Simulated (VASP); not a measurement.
# HfH2 (I4/mmm) in VASP: notebook

Runs on HfH2. Level: LDA. Tasks: electric field gradients.

Everything below comes from runs of VASP 6.6.1. Logs are shortened: lines on timing, memory, paths and dates and some standing lists are left out, and cuts for length are marked.

## Step 1: The cell of the first run

It takes space group I4/mmm (No. 139, tetragonal). The conventional cell has a = 3.455 Å, b = 3.455 Å, c = 4.332 Å, α = 90.00°, β = 90.00°, γ = 90.00°. Hf (site symmetry 4/mmm) has 8 H at 2.04 Å within 2.7 Å. Within 2.7 Å of H (site symmetry -4m2) lie 4 Hf at 2.04 Å and 6 H at 2.17 to 2.44 Å.

## Step 2: Electric field gradients, LDA (8.62 Å³/atom)

The input, INCAR:

```
PREC = Accurate ; ENCUT = 520
EDIFF = 1E-8 ; ISMEAR = -1
SIGMA = 0.03 ; LREAL = F
LASPH = T ; NELM = 60
ALGO = Normal ; ISIF = 2
LWAVE = F ; LCHARG = F
GGA = CA ; LEFG = T
NBANDS = 13
```

The input, KPOINTS:

```
Automatic mesh
0
Gamma
  12 12 12
```

The input, POSCAR:

```
HfH2
1.0
   -1.7273285074      1.7273285074      2.1658653309
    1.7273285074     -1.7273285074      2.1658653309
    1.7273285074      1.7273285074     -2.1658653309
Hf H
1 2
Direct
    0.0000000000      0.0000000000      0.0000000000
    0.7500000000      0.2500000000      0.5000000000
    0.2500000000      0.7500000000      0.5000000000
```

Potentials or basis: VASP PAW LDA potentials, release 64 (Hf_pv, H).

Run with:

```bash
$ cat potpaw_LDA.64/Hf_pv/POTCAR potpaw_LDA.64/H/POTCAR > POTCAR
$ mpirun -np 1 vasp_std > vasp.out
```

OUTCAR:

```text
PREC = Accurate
   ENCUT = 520
   EDIFF = 1E-8
   ISMEAR = -1
   LREAL = F
   LASPH = T
   NELM = 60
   ISIF = 2
   GGA = CA

 ion  position               nearest neighbor table
   1  0.000  0.000  0.000-   2 2.04   3 2.04   2 2.04   3 2.04   2 2.04   3 2.04   2 2.04   3 2.04

   2  0.750  0.250  0.500-   1 2.04   1 2.04   1 2.04   1 2.04
   3  0.250  0.750  0.500-   1 2.04   1 2.04   1 2.04   1 2.04

  LATTYP: Found a body centered tetragonal cell.
 ALAT       =     3.4546570148
 C/A-ratio  =     1.2538815411

  Lattice vectors:

 A1 = (  -1.7273285074,   1.7273285074,   2.1658653309)
 A2 = (   1.7273285074,  -1.7273285074,   2.1658653309)
 A3 = (   1.7273285074,   1.7273285074,  -2.1658653309)

Analysis of symmetry for initial positions (statically):
=====================================================================
 Subroutine PRICEL returns:
 Original cell was already a primitive cell.

 Routine SETGRP: Setting up the symmetry group for a
 body centered tetragonal supercell.

 Subroutine GETGRP returns: Found 16 space group operations
 (whereof 16 operations were pure point group operations)
 out of a pool of 16 trial point group operations.

The static configuration has the point symmetry D_4h.

Analysis of symmetry for dynamics (positions and initial velocities):
=====================================================================
 Subroutine PRICEL returns:
 Original cell was already a primitive cell.

 Routine SETGRP: Setting up the symmetry group for a
 body centered tetragonal supercell.

 Subroutine GETGRP returns: Found 16 space group operations
 (whereof 16 operations were pure point group operations)
 out of a pool of 16 trial point group operations.

The dynamic configuration has the point symmetry D_4h.

 Subroutine INISYM returns: Found 16 space group operations
 (whereof 16 operations are pure point group operations),
 and found     1 'primitive' translations

----------------------------------------------------------------------------------------

                                     Primitive cell

  volume of cell :      25.8489

  direct lattice vectors                    reciprocal lattice vectors
    -1.727328507  1.727328507  2.165865331     0.000000000  0.289464336  0.230854612
     1.727328507 -1.727328507  2.165865331     0.289464336  0.000000000  0.230854612
     1.727328507  1.727328507 -2.165865331     0.289464336  0.289464336  0.000000000

  length of vectors
     3.264705220  3.264705220  3.264705220     0.370247827  0.370247827  0.409364390

  position of ions in fractional coordinates (direct lattice)
     0.000000000  0.000000000  0.000000000
     0.750000000  0.250000000  0.500000000
     0.250000000  0.750000000  0.500000000

  ion indices of the primitive-cell ions
   primitive index   ion index
                 1           1
                 2           2
                 3           3

----------------------------------------------------------------------------------------

 KPOINTS: Automatic mesh

Automatic generation of k-mesh.
 Grid dimensions read from file:
 generate k-points for:   12   12   12

 Generating k-lattice:

  Cartesian coordinates                     Fractional coordinates (reciprocal lattice)
     0.000000000  0.024122028  0.019237884     0.083333333  0.000000000  0.000000000
     0.024122028  0.000000000  0.019237884     0.000000000  0.083333333  0.000000000
     0.024122028  0.024122028  0.000000000     0.000000000  0.000000000  0.083333333

  Length of vectors
     0.030853986  0.030853986  0.034113699

  Shift w.r.t. Gamma in fractional coordinates (k-lattice)
     0.000000000  0.000000000  0.000000000

[... 41 lines left out ...]
   PREC   = accura    normal or accurate (medium, high low for compatibility)
   ISTART =      0    job   : 0-new  1-cont  2-samecut
   ICHARG =      2    charge: 1-file 2-atom 10-const
   ISPIN  =      1    spin polarized calculation?
   LNONCOLLINEAR =      F non collinear calculations
   LSORBIT =      F    spin-orbit coupling
   LASPH  =      T    aspherical Exc in radial PAW
   ENCUT  =  520.0 eV  38.22 Ry    6.18 a.u.   6.07  6.07  6.07*2*pi/ulx,y,z
   NELM   =     60;   NELMIN=  2; NELMDL= -5     # of ELM steps
   EDIFF  = 0.1E-07   stopping-criterion for ELM
   LREAL  =      F    real-space projection
   EDIFFG = 0.1E-06   stopping-criterion for IOM
   NSW    =      0    number of steps for IOM
   IBRION =     -1    ionic relax: 0-MD 1-quasi-New 2-CG
   NFREE  =      0    steps in history (QN), initial steepest desc. (CG)
   ISIF   =      2    stress and relaxation
   ISYM   =      2    0-nonsym 1-usesym 2-fastsym
   POTIM  = 0.5000    time-step for ionic-motion
   TEBEG  =    0.0;   TEEND  =   0.0 temperature during run
   PSTRESS=    0.0 pullay stress
   NELECT =      12.0000    total number of electrons
   NUPDOWN=      -1.0000    fix difference up-down
   EMIN   =  10.00;   EMAX   =-10.00  energy-range for DOS
   EFERMI =   0.00;   METHOD = LEGACY
   ISMEAR =    -1;   SIGMA  =   0.03  broadening in eV -4-tet -1-fermi 0-gaus
   EFERMI_NEDOS =   21; number of points for ismear=-14 and -15
   IALGO  =     38    algorithm
   IMIX   =      4    mixing-type and parameters
     AMIX     =   0.40;   BMIX     =  1.00
     AMIX_MAG =   1.60;   BMIX_MAG =  1.00
  volume/ion in A,a.u.               =       8.62        58.15
  Fermi-wavevector in a.u.,A,eV,Ry     =   1.267617  2.395449 21.862569  1.606853
  Thomas-Fermi vector in A             =   2.400756
   LORBIT       =      0    0 simple, 1 ext, 2 COOP (PROOUT), +10 PAW based schemes
   GGA     = CA    functional components
   LHFCALC =     F    Hartree Fock is set to
   AEXX    =    0.0000 exact exchange contribution
   IVDW    =     0    specifies the selected vdW correction
   LEPSILON=     F    determine dielectric tensor
   LRPA    =     F    only Hartree local field effects (RPA)
 non-spin polarized calculation
  energy-cutoff  :      520.00
  volume of cell :       25.85
 maximum number of plane-waves:       732
   NGX = 13   NGY = 13   NGZ = 13

 number of electron      12.0000000 magnetization

 Free energy of the ion-electron system (eV)
  ---------------------------------------------------
  ext. energy  EPLUGINS =         0.00000000
  ---------------------------------------------------
  free energy    TOTEN  =       -19.47874287 eV

  energy without entropy =      -19.47686150  energy(sigma->0) =      -19.47780218

 E-fermi :   5.3344     XC(G=0): -11.6959

 val. band max:        5.3240601201   @ k =  -0.0833   0.1667   0.0833
 cond. band min:       5.3444635540   @ k =  -0.2500  -0.2500   0.1667
 fundamental gap:      0.0204034339
 Fermi energy:         5.3344142274

 k-point     1 :       0.0000    0.0000    0.0000
  band No.  band energies     occupation
      1     -25.3764      2.00000
      2     -25.3764      2.00000
      3     -25.3173      2.00000
      4      -5.9192      2.00000
      5       4.2084      2.00000
      6       4.8437      2.00000
      7       4.8437      2.00000
      8       5.6292      0.00011
      9       7.2123      0.00000
     10       8.5676      0.00000
     11      16.9553      0.00000
     12      17.0692      0.00000
     13      17.3633      0.00000
[... 354 lines left out ...]
  band No.  band energies     occupation
      1     -25.8505      2.00000
      2     -25.5219      2.00000
      3     -25.4264      2.00000
      4      -2.8784      2.00000
      5      -0.1375      2.00000
      6       3.9774      2.00000
      7       6.3006      0.00000
      8       8.3543      0.00000
      9       9.4341      0.00000
     10      11.9627      0.00000
     11      13.1043      0.00000
     12      15.0272      0.00000
     13      16.9797      0.00000

 [... further k-points ...]

------------------------ aborting loop because EDIFF is reached ----------------------------------------

  FORCE on cell =-STRESS in cart. coord.  units (eV):
  Direction    XX          YY          ZZ          XY          YZ          ZX
  --------------------------------------------------------------------------------------
  -------------------------------------------------------------------------------------
  Total       -0.8505356     -0.8505356     -1.0798708      0.0000000      0.0000000      0.0000000
  in kB      -52.7183425    -52.7183425    -66.9331179      0.0000000      0.0000000      0.0000000
  external PRESSURE =     -57.4566010 kB  Pullay stress =       0.0000000 kB

 VOLUME and BASIS-vectors are now :
 -----------------------------------------------------------------------------
  energy-cutoff  :      520.00
  volume of cell :       25.85
      direct lattice vectors                 reciprocal lattice vectors
    -1.727328507  1.727328507  2.165865331     0.000000000  0.289464336  0.230854612
     1.727328507 -1.727328507  2.165865331     0.289464336  0.000000000  0.230854612
     1.727328507  1.727328507 -2.165865331     0.289464336  0.289464336  0.000000000

 POSITION                                       TOTAL-FORCE (eV/Angst)
 -----------------------------------------------------------------------------------
      0.00000      0.00000      0.00000         0.000000     -0.000000     -0.000000
      0.00000      1.72733      1.08293        -0.000000      0.000000     -0.000000
      1.72733      0.00000      1.08293         0.000000     -0.000000      0.000000
 -----------------------------------------------------------------------------------
    total drift:                                0.000000      0.000000      0.000000

  FREE ENERGIE OF THE ION-ELECTRON SYSTEM (eV)
  ---------------------------------------------------
  free  energy   TOTEN  =       -19.4787428686 eV

  energy  without entropy=      -19.4768614968  energy(sigma->0) =      -19.47780218

 Electric field gradients (V/A^2)
---------------------------------------------------------------------
 ion       V_xx      V_yy      V_zz      V_xy      V_xz      V_yz
---------------------------------------------------------------------
   1      13.389    13.389   -26.778     0.001     0.000     0.000
   2       0.067     0.067    -0.135     0.001     0.001     0.001
   3       0.067     0.067    -0.135     0.001     0.001     0.001
---------------------------------------------------------------------

 Electric field gradients after diagonalization (V/A^2)
 (convention: |V_zz| > |V_xx| > |V_yy|)
----------------------------------------------------------------------
 ion       V_xx      V_yy      V_zz     asymmetry (V_yy - V_xx)/ V_zz
----------------------------------------------------------------------
   1      13.390    13.388   -26.778       0.000
   2       0.069     0.066    -0.135       0.022
   3       0.069     0.066    -0.135       0.022
----------------------------------------------------------------------

           NMR quadrupolar parameters

 Cq : quadrupolar parameter    Cq=e*Q*V_zz/h
 eta: asymmetry parameters     (V_yy - V_xx)/ V_zz
 Q  : nuclear electric quadrupole moment in mb (millibarn)
----------------------------------------------------------------------
 ion       Cq(MHz)       eta       Q (mb)
----------------------------------------------------------------------
   1      -0.065       0.000       1.000
   2      -0.000       0.022       1.000
   3      -0.000       0.022       1.000
----------------------------------------------------------------------
```

It took 18 s on 1 thread of Intel Xeon Platinum 8488C (Sapphire Rapids), shared host; peak memory 0.17 GiB.

What came out:

```
Free energy                             : -19.4787 eV
Pressure                                : -5.7 GPa
Band gap on the k mesh                  : zero (bands 6 and 7 overlap by 1.08 eV)
Largest electric field gradient by atom : Hf -26.8; H -0.1 V/Å²
```

Stress tensor (GPa, compression positive):
```
-5.27  0.00  0.00
 0.00 -5.27  0.00
 0.00  0.00 -6.69
```

Electric field gradients, principal values (V/Å²):
```csv
atom,least,middle,greatest (by size)
1 Hf,13.388,13.390,-26.778
2 H,0.066,0.069,-0.135
3 H,0.066,0.069,-0.135
```

Caveat: the cell stands under tension; without QUAD_EFG the Cq values of the log hold for a quadrupole moment of 1 mb, not for the nuclei; spin-orbit coupling is left out, which moves the levels of the heavy elements.

## Step 3: Electric field gradients, LDA (8.62 Å³/atom)

The input, INCAR:

```
SYSTEM = HfH2
PREC = Accurate
ENCUT = 520
EDIFF = 1E-8
ISMEAR = -1
SIGMA = 0.03
LREAL = .False.
LASPH = .True.
NELM = 80
ALGO = Normal
ISIF = 2
LWAVE = .False.
LCHARG = .False.
LEFG = .True.
NBANDS = 13
```

The input, KPOINTS:

```
regular mesh
0
Gamma
  12 12 12
  0 0 0
```

POSCAR is that of step 2.

Potentials or basis: VASP PAW LDA potentials, release 64 (Hf_pv, H).

Run with:

```bash
$ cat potpaw_LDA.64/Hf_pv/POTCAR potpaw_LDA.64/H/POTCAR > POTCAR
$ mpirun -np 1 vasp_std > vasp.out
```

OUTCAR:

```text
SYSTEM = HfH2
   PREC = Accurate
   ENCUT = 520
   EDIFF = 1E-8
   ISMEAR = -1
   LREAL = .False.
   LASPH = .True.
   NELM = 80
   ISIF = 2

 ion  position               nearest neighbor table
   1  0.000  0.000  0.000-   2 2.04   3 2.04   2 2.04   3 2.04   2 2.04   3 2.04   2 2.04   3 2.04

   2  0.750  0.250  0.500-   1 2.04   1 2.04   1 2.04   1 2.04
   3  0.250  0.750  0.500-   1 2.04   1 2.04   1 2.04   1 2.04

  LATTYP: Found a body centered tetragonal cell.
 ALAT       =     3.4546570148
 C/A-ratio  =     1.2538815411

[... 604 lines left out ...]

  energy  without entropy=      -19.4768614968  energy(sigma->0) =      -19.47780218

 Electric field gradients (V/A^2)
---------------------------------------------------------------------
 ion       V_xx      V_yy      V_zz      V_xy      V_xz      V_yz
---------------------------------------------------------------------
   1      13.389    13.389   -26.778     0.001     0.000     0.000
   2       0.067     0.067    -0.135     0.001     0.001     0.001
   3       0.067     0.067    -0.135     0.001     0.001     0.001
---------------------------------------------------------------------

 Electric field gradients after diagonalization (V/A^2)
 (convention: |V_zz| > |V_xx| > |V_yy|)
----------------------------------------------------------------------
 ion       V_xx      V_yy      V_zz     asymmetry (V_yy - V_xx)/ V_zz
----------------------------------------------------------------------
   1      13.390    13.388   -26.778       0.000
   2       0.069     0.066    -0.135       0.022
   3       0.069     0.066    -0.135       0.022
----------------------------------------------------------------------

           NMR quadrupolar parameters

 Cq : quadrupolar parameter    Cq=e*Q*V_zz/h
 eta: asymmetry parameters     (V_yy - V_xx)/ V_zz
 Q  : nuclear electric quadrupole moment in mb (millibarn)
----------------------------------------------------------------------
 ion       Cq(MHz)       eta       Q (mb)
----------------------------------------------------------------------
   1      -0.065       0.000       1.000
   2      -0.000       0.022       1.000
   3      -0.000       0.022       1.000
----------------------------------------------------------------------
```

OSZICAR:

```text
N       E                     dE             d eps       ncg     rms          rms(c)
DAV:   1     0.146674348514E+02    0.14667E+02   -0.63996E+03  4238   0.856E+02
DAV:   2    -0.198478959827E+02   -0.34515E+02   -0.33232E+02  5209   0.180E+02
DAV:   3    -0.206753111738E+02   -0.82742E+00   -0.82392E+00  5406   0.196E+01
DAV:   4    -0.206785620508E+02   -0.32509E-02   -0.32505E-02  4740   0.152E+00
DAV:   5    -0.206785806994E+02   -0.18649E-04   -0.18647E-04  5485   0.986E-02    0.490E+01
DAV:   6    -0.197081464502E+02    0.97043E+00   -0.62098E-01  4598   0.613E+00    0.310E+01
DAV:   7    -0.195201111836E+02    0.18804E+00   -0.83810E-01  4708   0.686E+00    0.521E+00
DAV:   8    -0.194806151597E+02    0.39496E-01   -0.15717E-01  4608   0.317E+00    0.202E+00
DAV:   9    -0.194788301537E+02    0.17850E-02   -0.10383E-02  5043   0.764E-01    0.555E-01
DAV:  10    -0.194787506230E+02    0.79531E-04   -0.11814E-03  5158   0.247E-01    0.213E-01
DAV:  11    -0.194787443736E+02    0.62494E-05   -0.27636E-05  4984   0.421E-02    0.848E-02
DAV:  12    -0.194787434546E+02    0.91900E-06   -0.17392E-06  5245   0.974E-03    0.402E-02
DAV:  13    -0.194787428635E+02    0.59115E-06   -0.14644E-06  4828   0.943E-03    0.116E-03
DAV:  14    -0.194787428686E+02   -0.51128E-08   -0.50516E-08  5190   0.191E-03
   1 F= -.19478743E+02 E0= -.19477802E+02  d E =-.188137E-02
```

It took 18 s on 1 thread of Intel Xeon Platinum 8488C (Sapphire Rapids), shared host; peak memory 0.17 GiB.

What came out:

* Free energy: -19.4787 eV
* Pressure: -5.7 GPa
* Band gap on the k mesh: zero (bands 6 and 7 overlap by 1.08 eV)
* Largest electric field gradient by atom: Hf -26.8; H -0.1 V/Å²

Electric field gradients, principal values (V/Å²):
```
atom   least  middle  greatest (by size)
1 Hf  13.388  13.390             -26.778
 2 H   0.066   0.069              -0.135
 3 H   0.066   0.069              -0.135
```

Caveat: the cell stands under tension; without QUAD_EFG the Cq values of the log hold for a quadrupole moment of 1 mb, not for the nuclei; spin-orbit coupling is left out, which moves the levels of the heavy elements.

(Part 1 of 2 ends here.)

The gap in the log of VASP goes by the Fermi energy; the results here count the filled bands.